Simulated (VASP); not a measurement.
The system is GaCo.

```
CELL_PARAMETERS angstrom
3.24869 0.00000 0.00000
-1.62435 2.81345 0.00000
0.00000 0.00000 2.89293
ATOMIC_POSITIONS crystal
Ga 0.33333 0.66667 0.50000
Co 0.00000 0.00000 0.00000
```

- Program: VASP 6.6.1
- Task: relaxation of cell and atoms
- Functional: PBE
- Potentials or basis: VASP PAW PBE potentials, release 64 (Ga_d, Co)
- Cutoff: 600 eV
- k mesh: 15 × 15 × 14
- Occupations: gaussian, width 0.1 eV
- Spin: no spin polarisation

At the start: pressure 6.7 GPa; volume 13.22 Å³/atom.

Problem. Where does the relaxation end?

Solution. Over 39 steps the energy falls by 178.4 meV/atom and the volume is 12.56 Å³/atom (-5.0 %); space group P-6m2 (No. 187, to 0.1 Å) before and after.

The path:
```tsv
step	energy change (eV)	largest force (eV/Å)	pressure (GPa)	volume (Å³)
1	0.0000	0.0000	6.75	26.44
2	-0.0103	0.0000	-4.56	28.63
3	-0.0252	0.0000	-0.09	27.64
4	-0.0252	0.0000	0.05	27.61
5	-0.0255	0.0000	0.00	27.60
6	-0.0260	0.0000	0.11	27.55
7	-0.0266	0.0000	0.20	27.44
8	-0.0266	0.0000	0.11	27.42
9	-0.0268	0.0000	0.14	27.37
10	-0.0282	0.0000	0.34	27.26
11	-0.0411	0.0000	0.68	27.04
12	-0.0989	0.0000	1.33	26.55
13	-0.2411	0.0000	3.85	25.40
14	-0.1571	0.0000	19.50	22.53
15	-0.3135	0.0000	7.13	24.42
16	-0.2791	0.0000	13.45	23.27
17	-0.3177	0.0000	10.11	23.86
18	-0.3144	0.0000	10.36	23.76
19	-0.3144	0.0000	10.24	23.75
20	-0.3145	0.0000	10.35	23.75
21	-0.3145	0.0000	10.36	23.75
22	-0.3146	0.0000	10.39	23.74
23	-0.3146	0.0000	10.24	23.73
24	-0.3146	0.0000	10.27	23.74
25	-0.3148	0.0000	10.24	23.74
26	-0.3151	0.0000	10.24	23.74
27	-0.3158	0.0000	10.12	23.75
28	-0.3171	0.0000	9.97	23.78
29	-0.3198	0.0000	9.58	23.82
30	-0.3248	0.0000	8.84	23.91
31	-0.3336	0.0000	7.47	24.09
32	-0.3468	0.0000	4.78	24.44
33	-0.3566	0.0000	0.00	25.17
34	-0.3566	0.0000	0.14	25.14
35	-0.3567	0.0000	0.14	25.14
36	-0.3567	0.0000	0.14	25.14
37	-0.3568	0.0000	0.03	25.13
38	-0.3568	0.0000	-0.07	25.12
39	-0.3569	0.0000	0.10	25.13
```

Final structure:
```
Ga Co
1.0
     2.77893    0.00000    0.00000
    -1.38947    2.40663    0.00000
     0.00000    0.00000    3.75713
Ga Co
1 1
Direct
  0.33333 0.66667 0.50000
  0.00000 0.00000 0.00000
```

Caveat: a cell axis changed by over 15 % at a fixed basis, so the end point is rough; the run has no spin polarisation.

The PBE cell relaxation behind this (2 atoms in its input) took 23 min of wall time on one MPI rank of Intel Xeon Platinum 8488C (Sapphire Rapids). Command: `mpirun -np 1 vasp_std > vasp.out`. The host was shared with other jobs, which can slow a run.
